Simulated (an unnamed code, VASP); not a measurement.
# Two plane-wave programs on BAs

```
CELL_PARAMETERS angstrom
0.00000 2.36597 2.36597
2.36597 0.00000 2.36597
2.36597 2.36597 0.00000
ATOMIC_POSITIONS crystal
B 0.00000 0.00000 0.00000
As 0.25000 0.25000 0.25000
```

Alike in both runs: functional LDA; k mesh 10 × 10 × 10; occupations gaussian, width 0.02 eV; no spin polarisation.

The unnamed code relaxed the structure, and its values are those at the end. VASP's run is a single point on that final structure, the one shown.

|  | VASP | unnamed code |
| --- | --- | --- |
| version | VASP 6.6.1 | unnamed code |
| potentials or method | VASP PAW LDA potentials, release 64 (B, As), cutoff 500 eV | scalar-relativistic, plane waves, PAW |
| valence electrons in the cell | 8 | 18 |

VASP gave:

```
gap on the k mesh at the Fermi level (eV) : 1.10
least direct gap on the mesh (eV)         : 3.29
pressure (GPa)                            : 1.0
```

Task: Estimate the unnamed code's values.

Result: gap on the k mesh at the Fermi level (eV): 1.11; least direct gap on the mesh (eV): 3.29; pressure (GPa): 0.0.

LDA's correlation is that of Perdew and Zunger in VASP and of Perdew and Wang (1992) in the unnamed code. VASP's potentials hold 8 valence electrons a cell and the unnamed code's 18, so a difference there can come from the potentials and not from the codes.

Time and hardware:

|  | unnamed code | VASP |
| --- | --- | --- |
| wall time | 2 s | not given |
| run on | 4 threads | 1 core |
| processor | Intel Xeon 6975P-C (Granite Rapids) | Intel Xeon 8259CL |
| launch command | `dft run input.yaml --threads 4 --pin off --max-ram 10240MiB --backend cpu --events-out ev --progress --plain --runs-dir out` | `mpirun -np 1 vasp_std > vasp.out` |

Each time is that of a single run on a host shared with other jobs, which can slow it. The unnamed code's time covers its whole relaxation, of 5 steps. The unnamed code was a development build.
